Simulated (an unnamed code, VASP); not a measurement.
Ni: VASP beside the unnamed code

```xyz
1
Lattice="2.2591 0.0000 0.0000 0.0000 2.2591 0.0000 0.0000 0.0000 23.8000" Properties=species:S:1:pos:R:3 pbc="T T T"
Ni    1.1296    1.1296    7.0001
```

Alike in both runs: task single point; functional PBEsol; k mesh 12 × 12 × 1; occupations fermi-dirac, width 0.05 eV; collinear spin.

|  | VASP | unnamed code |
| --- | --- | --- |
| version | VASP 6.6.1 | unnamed code |
| potentials or method | VASP PAW PBE potentials, release 64 (Ni), cutoff 520 eV | all-electron LAPW, scalar-relativistic |

|  | VASP | unnamed code | unnamed code less VASP |
| --- | --- | --- | --- |
| gap on the k mesh at the Fermi level (eV) | none | none | - |
| net moment per atom (μB) | 0.86 | 0.88 | +0.012 |
| size of the moment on the site where the two differ most (μB) | 0.88 | 0.91 | +0.031 |

VASP's potentials were made for PBE, not for PBEsol. Site moments also hang on the region over which each program counts them. A gap of «none» marks a metal or a gap that the smearing closes. The unnamed code ran all-electron here, and VASP with PAW potentials.

Cost of the runs:

|  | VASP | unnamed code |
| --- | --- | --- |
| wall time | not given | 30 s |
| run on | 1 core | 2 threads |
| processor | Intel Xeon Platinum 8488C (Sapphire Rapids) | AMD EPYC 7R43 (Zen 3) |
| launch command | `mpirun -np 1 vasp_std > vasp.out` | `dft run input.yaml --threads 2 --pin off --max-ram 8192MiB --backend cpu --events-out ev --progress --plain --runs-dir out` |

Each run was timed once on a host shared with other jobs, which can slow it. A time includes anything else that the run computed. The unnamed code was a development build.
